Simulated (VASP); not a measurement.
Crystal: LaAl3Ag.

```
CELL_PARAMETERS angstrom
3.18241 -5.42450 0.00000
3.18241 5.42450 0.00000
0.00000 0.00000 6.14671
ATOMIC_POSITIONS crystal
La 0.24304 0.75696 0.25000
La 0.75696 0.24304 0.75000
Al 0.65435 0.34565 0.25000
Al 0.34565 0.65435 0.75000
Al 0.72318 0.72318 0.50000
Al 0.72318 0.72318 0.00000
Al 0.27682 0.27682 0.50000
Al 0.27682 0.27682 0.00000
Ag 0.88939 0.11061 0.25000
Ag 0.11061 0.88939 0.75000
```

```yaml
Program: VASP 6.6.1
Task: relaxation of cell and atoms
Functional: PBE
Dispersion: D3(BJ)
Potentials_or_basis: VASP PAW PBE potentials, release 64 (La, Al, Ag)
Cutoff: 600 eV
k_mesh: 6 × 6 × 6
Occupations: gaussian, width 0.1 eV
Spin: no spin polarisation
```

At the start: pressure -3.0 GPa; volume 21.22 Å³/atom.

Task: Where does the relaxation end?

Result: Over 23 steps the energy falls by 8.0 meV/atom and the volume is 20.39 Å³/atom (-3.9 %); space group Cmcm (No. 63, to 0.1 Å) before and after.

The path:
```csv
step,energy change (eV),largest force (eV/Å),pressure (GPa),volume (Å³)
1,0.0000,0.0056,-3.01,212.22
2,-0.0600,0.0560,1.66,200.21
3,-0.0795,0.0355,-0.01,204.05
4,-0.0795,0.0364,0.07,203.89
5,-0.0797,0.0225,-0.04,204.15
6,-0.0797,0.0146,-0.10,204.29
7,-0.0799,0.0135,-0.05,204.19
8,-0.0799,0.0182,-0.05,204.13
9,-0.0799,0.0271,0.01,204.01
10,-0.0799,0.0202,-0.03,204.09
11,-0.0800,0.0147,0.01,203.99
12,-0.0800,0.0104,0.05,203.91
13,-0.0800,0.0098,0.04,203.93
14,-0.0801,0.0190,0.00,204.02
15,-0.0800,0.0374,-0.06,204.18
16,-0.0801,0.0244,-0.01,204.06
17,-0.0802,0.0195,-0.02,204.07
18,-0.0803,0.0092,-0.04,204.09
19,-0.0802,0.0281,-0.06,204.13
20,-0.0803,0.0146,-0.04,204.10
21,-0.0803,0.0121,-0.02,204.04
22,-0.0804,0.0062,0.05,203.88
23,-0.0804,0.0024,0.02,203.94
```

Final structure:
```xyz
10
Lattice="3.1466 -5.3510 0.0000 3.1466 5.3510 0.0000 0.0000 0.0000 6.0561" Properties=species:S:1:pos:R:3 pbc="T T T"
La    3.1466    2.7563    1.5140
La    3.1466   -2.7563    4.5421
Al    3.1466   -1.6673    1.5140
Al    3.1466    1.6673    4.5421
Al    4.5387    0.0000    3.0280
Al    4.5387    0.0000    6.0561
Al    1.7545    0.0000    3.0280
Al    1.7545    0.0000    0.0000
Ag    3.1466   -4.1834    1.5140
Ag    3.1466    4.1834    4.5421
```

The PBE+D3(BJ) cell relaxation behind this (10 atoms in its input) took 98 min of wall time on one MPI rank of Intel Xeon Platinum 8488C (Sapphire Rapids). The command was `mpirun -np 1 vasp_std > vasp.out`. The host was shared with other jobs, which can slow a run.
